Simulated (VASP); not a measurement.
# Rh (Fm-3m) in VASP: relaxation of cell and atoms with PBEsol

Aim: the relaxation of cell and atoms of Rh with PBEsol.

Everything below comes from runs of VASP 6.6.1. Logs are shortened: lines on timing, memory, paths and dates and some standing lists are left out, and cuts for length are marked.

## 1. The cell of the first run

It takes space group Fm-3m (No. 225, cubic). The conventional cell has a = 3.830 Å, b = 3.830 Å, c = 3.830 Å, α = 90.00°, β = 90.00°, γ = 90.00°. Rh (site symmetry m-3m) has 12 Rh at 2.71 Å within 3.6 Å.

## 2. Relaxation of cell and atoms, PBEsol

INCAR

```
SYSTEM = Rh
  PREC = Accurate
  ENCUT = 500
  EDIFF = 1E-7
  ISMEAR = 0
  SIGMA = 0.1
  LREAL = .FALSE.
  LASPH = .TRUE.
  NELM = 120
  ALGO = Normal
  ISIF = 3
  LWAVE = .FALSE.
  LCHARG = .FALSE.
  GGA = PS
  IBRION = 2
  NSW = 70
  EDIFFG = -0.005
  GGA_COMPAT = .FALSE.
  NELMIN = 4
```

KPOINTS

```
regular mesh
0
G
  18 18 18
  0 0 0
```

POSCAR

```
Rh
1.0
    0.0000000000      1.9149890306      1.9149890306
    1.9149890306      0.0000000000      1.9149890306
    1.9149890306      1.9149890306      0.0000000000
Rh
1
Direct
    0.0000000000      0.0000000000      0.0000000000
```

Potentials or basis: VASP PAW PBE potentials, release 64 (Rh_pv).

Run with:

```sh
$ cat potpaw_PBE.64/Rh_pv/POTCAR > POTCAR
$ mpirun -np 1 vasp_std > vasp.out
```

OUTCAR:

```text
SYSTEM = Rh
   PREC = Accurate
   ENCUT = 500
   EDIFF = 1E-7
   ISMEAR = 0
   LREAL = .FALSE.
   LASPH = .TRUE.
   NELM = 120
   ISIF = 3
   GGA = PS
   IBRION = 2
   NSW = 70
   EDIFFG = -0.005
   NELMIN = 4

 ion  position               nearest neighbor table
   1  0.000  0.000  0.000-

  LATTYP: Found a face centered cubic cell.
 ALAT       =     3.8299780612

  Lattice vectors:

 A1 = (   0.0000000000,   1.9149890306,   1.9149890306)
 A2 = (   1.9149890306,   0.0000000000,   1.9149890306)
 A3 = (   1.9149890306,   1.9149890306,   0.0000000000)

Analysis of symmetry for initial positions (statically):
=====================================================================
 Subroutine PRICEL returns:
 Original cell was already a primitive cell.

 Routine SETGRP: Setting up the symmetry group for a
 face centered cubic supercell.

 Subroutine GETGRP returns: Found 48 space group operations
 (whereof 48 operations were pure point group operations)
 out of a pool of 48 trial point group operations.

The static configuration has the point symmetry O_h .

Analysis of symmetry for dynamics (positions and initial velocities):
=====================================================================
 Subroutine PRICEL returns:
 Original cell was already a primitive cell.

 Routine SETGRP: Setting up the symmetry group for a
 face centered cubic supercell.

 Subroutine GETGRP returns: Found 48 space group operations
 (whereof 48 operations were pure point group operations)
 out of a pool of 48 trial point group operations.

The dynamic configuration has the point symmetry O_h .

 Subroutine INISYM returns: Found 48 space group operations
 (whereof 48 operations are pure point group operations),
 and found     1 'primitive' translations

----------------------------------------------------------------------------------------

                                     Primitive cell

  volume of cell :      14.0452

  direct lattice vectors                    reciprocal lattice vectors
     0.000000000  1.914989031  1.914989031    -0.261098101  0.261098101  0.261098101
     1.914989031  0.000000000  1.914989031     0.261098101 -0.261098101  0.261098101
     1.914989031  1.914989031  0.000000000     0.261098101  0.261098101 -0.261098101

  length of vectors
     2.708203459  2.708203459  2.708203459     0.452235177  0.452235177  0.452235177

  position of ions in fractional coordinates (direct lattice)
     0.000000000  0.000000000  0.000000000

  ion indices of the primitive-cell ions
   primitive index   ion index
                 1           1

----------------------------------------------------------------------------------------

 KPOINTS: regular mesh

Automatic generation of k-mesh.
 Grid dimensions read from file:
 generate k-points for:   18   18   18

 Generating k-lattice:

  Cartesian coordinates                     Fractional coordinates (reciprocal lattice)
    -0.014505450  0.014505450  0.014505450     0.055555556  0.000000000  0.000000000
     0.014505450 -0.014505450  0.014505450     0.000000000  0.055555556  0.000000000
     0.014505450  0.014505450 -0.014505450     0.000000000  0.000000000  0.055555556

  Length of vectors
     0.025124177  0.025124177  0.025124177

  Shift w.r.t. Gamma in fractional coordinates (k-lattice)
     0.000000000  0.000000000  0.000000000

 Subroutine IBZKPT returns following result:
 ===========================================

 Found    195 irreducible k-points:

 Following reciprocal coordinates:
            Coordinates               Weight
  0.000000  0.000000  0.000000      1.000000
  0.055556  0.000000  0.000000      8.000000
  0.111111  0.000000  0.000000      8.000000
  0.166667  0.000000  0.000000      8.000000
  0.222222  0.000000  0.000000      8.000000
  0.277778  0.000000  0.000000      8.000000
[... 16 lines left out ...]
 -0.277778  0.055556  0.000000     24.000000
 -0.222222  0.055556  0.000000     24.000000
 [... further k-points ...]
   k-points           NKPTS =    195   k-points in BZ     NKDIM =    195   number of bands    NBANDS=     11
   number of dos      NEDOS =    301   number of ions     NIONS =      1
   total plane-waves  NPLWV =   8000
   dimension x,y,z NGX =    20 NGY =   20 NGZ =   20
   dimension x,y,z NGXF=    40 NGYF=   40 NGZF=   40
   ions per type =               1
   NGX,Y,Z   is equivalent  to a cutoff of  12.28, 12.28, 12.28 a.u.
   NGXF,Y,Z  is equivalent  to a cutoff of  24.55, 24.55, 24.55 a.u.
 SYSTEM =  Rh
   PREC   = accura    normal or accurate (medium, high low for compatibility)
   ISTART =      0    job   : 0-new  1-cont  2-samecut
   ICHARG =      2    charge: 1-file 2-atom 10-const
   ISPIN  =      1    spin polarized calculation?
   LNONCOLLINEAR =      F non collinear calculations
   LSORBIT =      F    spin-orbit coupling
   LASPH  =      T    aspherical Exc in radial PAW
   ENCUT  =  500.0 eV  36.75 Ry    6.06 a.u.   4.94  4.94  4.94*2*pi/ulx,y,z
   NELM   =    120;   NELMIN=  4; NELMDL= -5     # of ELM steps
   EDIFF  = 0.1E-06   stopping-criterion for ELM
   LREAL  =      F    real-space projection
   EDIFFG = -.5E-02   stopping-criterion for IOM
   NSW    =     70    number of steps for IOM
   IBRION =      2    ionic relax: 0-MD 1-quasi-New 2-CG
   NFREE  =      1    steps in history (QN), initial steepest desc. (CG)
   ISIF   =      3    stress and relaxation
   ISYM   =      2    0-nonsym 1-usesym 2-fastsym
   POTIM  = 0.5000    time-step for ionic-motion
   TEBEG  =    0.0;   TEEND  =   0.0 temperature during run
   PSTRESS=    0.0 pullay stress
   NELECT =      15.0000    total number of electrons
   NUPDOWN=      -1.0000    fix difference up-down
   EMIN   =  10.00;   EMAX   =-10.00  energy-range for DOS
   EFERMI =   0.00;   METHOD = LEGACY
   ISMEAR =     0;   SIGMA  =   0.10  broadening in eV -4-tet -1-fermi 0-gaus
   EFERMI_NEDOS =   21; number of points for ismear=-14 and -15
   IALGO  =     38    algorithm
   IMIX   =      4    mixing-type and parameters
     AMIX     =   0.40;   BMIX     =  1.00
     AMIX_MAG =   1.60;   BMIX_MAG =  1.00
  volume/ion in A,a.u.               =      14.05        94.78
  Fermi-wavevector in a.u.,A,eV,Ry     =   1.673384  3.162237 38.099227  2.800214
  Thomas-Fermi vector in A             =   2.758365
   LORBIT       =      0    0 simple, 1 ext, 2 COOP (PROOUT), +10 PAW based schemes
   GGA     = PS    functional components
   LHFCALC =     F    Hartree Fock is set to
   AEXX    =    0.0000 exact exchange contribution
   IVDW    =     0    specifies the selected vdW correction
   LEPSILON=     F    determine dielectric tensor
   LRPA    =     F    only Hartree local field effects (RPA)
 conjugate gradient relaxation of ions
 non-spin polarized calculation
 Gauss-broadening in eV      SIGMA  =   0.10
  energy-cutoff  :      500.00
  volume of cell :       14.05
 maximum number of plane-waves:       368
   NGX =  9   NGY =  9   NGZ =  9

--------------------------------------- Ionic step        1  -------------------------------------------

 number of electron      15.0000003 magnetization

 Free energy of the ion-electron system (eV)
  ---------------------------------------------------
  ext. energy  EPLUGINS =         0.00000000
  ---------------------------------------------------
  free energy    TOTEN  =        -8.12270402 eV

  energy without entropy =       -8.11564987  energy(sigma->0) =       -8.11917695

------------------------ aborting loop because EDIFF is reached ----------------------------------------

  FORCE on cell =-STRESS in cart. coord.  units (eV):
  Direction    XX          YY          ZZ          XY          YZ          ZX
  --------------------------------------------------------------------------------------
  -------------------------------------------------------------------------------------
  Total       -0.9253362     -0.9253362     -0.9253362      0.0000000      0.0000000      0.0000000
  in kB     -105.5555950   -105.5555950   -105.5555950      0.0000000      0.0000000      0.0000000
  external PRESSURE =    -105.5555950 kB  Pullay stress =       0.0000000 kB
[... 195 lines left out ...]
  energy  without entropy=       -8.1347922482  energy(sigma->0) =       -8.13809259

--------------------------------------- Ionic step        7  -------------------------------------------

 number of electron      15.0000006 magnetization

 Free energy of the ion-electron system (eV)
  ---------------------------------------------------
  ext. energy  EPLUGINS =         0.00000000
  ---------------------------------------------------
  free energy    TOTEN  =        -8.14141071 eV

  energy without entropy =       -8.13482367  energy(sigma->0) =       -8.13811719

 E-fermi :  12.1010     XC(G=0): -14.3370

 val. band max:       12.0942329252   @ k =   0.5000   0.2222   0.1111
 cond. band min:      12.1038389597   @ k =   0.5000   0.3889   0.0556
 fundamental gap:      0.0096060345
 Fermi energy:        12.1009666181

 k-point     1 :       0.0000    0.0000    0.0000
  band No.  band energies     occupation
      1     -34.2774      2.00000
      2     -34.2774      2.00000
      3     -34.2774      2.00000
      4       3.9033      2.00000
      5       8.9064      2.00000
      6       8.9064      2.00000
      7       8.9064      2.00000
      8      11.0798      2.00000
      9      11.0798      2.00000
     10      28.0131      0.00000
     11      32.3968      0.00000
[... 309 lines left out ...]
 k-point    24 :      -0.2222    0.0556    0.0000
  band No.  band energies     occupation
      1     -34.6567      2.00000
      2     -34.3546      2.00000
      3     -34.3204      2.00000
      4       5.7650      2.00000
      5       8.5458      2.00000
      6       9.3114      2.00000
      7       9.3663      2.00000
      8      10.8721      2.00000
      9      11.5776      2.00000
     10      27.6269      0.00000
     11      29.8163      0.00000

 [... further k-points ...]

------------------------ aborting loop because EDIFF is reached ----------------------------------------

  FORCE on cell =-STRESS in cart. coord.  units (eV):
  Direction    XX          YY          ZZ          XY          YZ          ZX
  --------------------------------------------------------------------------------------
  -------------------------------------------------------------------------------------
  Total        0.0007578      0.0007578      0.0007578     -0.0000000     -0.0000000      0.0000000
  in kB        0.0899349      0.0899349      0.0899349     -0.0000000     -0.0000000      0.0000000
  external PRESSURE =       0.0899349 kB  Pullay stress =       0.0000000 kB
[... 16 lines left out ...]
  FREE ENERGIE OF THE ION-ELECTRON SYSTEM (eV)
  ---------------------------------------------------
  free  energy   TOTEN  =        -8.1414107119 eV

  energy  without entropy=       -8.1348236685  energy(sigma->0) =       -8.13811719

 reached required accuracy - stopping structural energy minimisation
```

Run time: 90 s. Hardware: 1 thread of Intel Xeon 8481C, shared host; peak memory 0.16 GiB.

What came out:

```
Free energy                           : -8.1414 eV
Relaxed volume                        : 13.50 Å³/atom
Relaxed cell                          : a = 2.673 Å, b = 2.673 Å, c = 2.673 Å, α = 60.00°, β = 60.00°, γ = 60.00°
Space group after relaxing (to 0.1 Å) : Fm-3m (No. 225)
Energy gained by relaxing             : 18.7 meV/atom
Ionic steps                           : 7
Pressure after relaxing               : 0.0 GPa
Band gap on the k mesh                : zero (an odd number of electrons rules out a gap without spin polarisation)
```

Step by step:
| step | energy change (eV) | largest force (eV/Å) | pressure (GPa) | volume (Å³) |
| --- | --- | --- | --- | --- |
| 1 | 0.0000 | 0.0000 | -10.56 | 14.05 |
| 2 | 0.1116 | 0.0000 | 36.79 | 12.25 |
| 3 | -0.0187 | 0.0000 | -0.41 | 13.52 |
| 4 | -0.0187 | 0.0000 | -0.06 | 13.50 |
| 5 | -0.0187 | 0.0000 | 0.17 | 13.49 |
| 6 | -0.0187 | 0.0000 | -0.35 | 13.52 |
| 7 | -0.0187 | 0.0000 | 0.01 | 13.50 |

Final structure:
```cif
data_structure
_symmetry_space_group_name_H-M 'P 1'
_symmetry_Int_Tables_number 1
_cell_length_a 2.6727
_cell_length_b 2.6727
_cell_length_c 2.6727
_cell_angle_alpha 60.000
_cell_angle_beta 60.000
_cell_angle_gamma 60.000
_cell_volume 13.50
loop_
_atom_site_label
_atom_site_type_symbol
_atom_site_fract_x
_atom_site_fract_y
_atom_site_fract_z
_atom_site_occupancy
Rh1 Rh 0.00000 0.00000 0.00000 1
```

Caveat: the PAW data sets were made with another functional, which shifts forces and pressure a little.
